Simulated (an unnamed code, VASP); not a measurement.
# MgC2: VASP beside the unnamed code

```
Mg C
1.0
     3.95078    0.00000    0.00000
     0.00000    3.95078    0.00000
     0.00000    0.00000    4.98709
Mg C
2 4
Direct
  0.00000 0.00000 0.50000
  0.50000 0.50000 0.00000
  0.38766 0.61235 0.50000
  0.11235 0.11235 0.00000
  0.61235 0.38766 0.50000
  0.88765 0.88765 0.00000
```

Alike in both runs: task relaxation of cell and atoms; functional LDA; k mesh 5 × 5 × 5; occupations fermi-dirac, width 0.05 eV; no spin polarisation.

|  | VASP | unnamed code |
| --- | --- | --- |
| version | VASP 6.6.1 | unnamed code |
| potentials or method | VASP PAW LDA potentials, release 64 (Mg_sv, C) | unnamed-code PAW |
| plane-wave cutoff (eV) | 840 | 420 |
| valence electrons in the cell | 36 | 36 |

VASP gave:

| Quantity | Value |
| --- | --- |
| gap on the k mesh at the Fermi level, each at its own relaxed structure (eV) | 2.33 |
| relaxed volume (Å³/atom) | 12.18 |
| relaxed length of the cell vector where the two differ most in proportion (Å) | 3.888 |

Question: Which values does the unnamed code return?

Answer: gap on the k mesh at the Fermi level, each at its own relaxed structure (eV): 2.34; relaxed volume (Å³/atom): 12.17; relaxed length of the cell vector where the two differ most in proportion (Å): 3.884.

LDA's correlation is that of Perdew and Zunger in VASP and of Perdew and Wang (1992) in the unnamed code.

Noted on the unnamed code's run: odd divisions of the mesh miss points on the zone boundary, where band edges often lie, so the gap on the mesh can be too wide; the plane-wave basis is chosen anew once the cell has moved, so the energies of steps on either side of that aren't comparable.

Time and hardware:

|  | VASP | unnamed code |
| --- | --- | --- |
| wall time | not given | 7.1 s |
| run on | 1 core | 2 threads |
| processor | Intel Xeon 6975P-C (Granite Rapids) | Intel Xeon at 2.7 GHz |
| launch command | `mpirun -np 1 vasp_std > vasp.out` | `dft run input.yaml --threads 2 --pin off --max-ram 5632MiB --backend cpu --events-out ev --progress --plain --runs-dir out` |

Each run was timed once on a host shared with other jobs, which can slow it. The unnamed code's time covers its whole relaxation, of 7 steps. The unnamed code was a development build. These times show the scale of the cost.
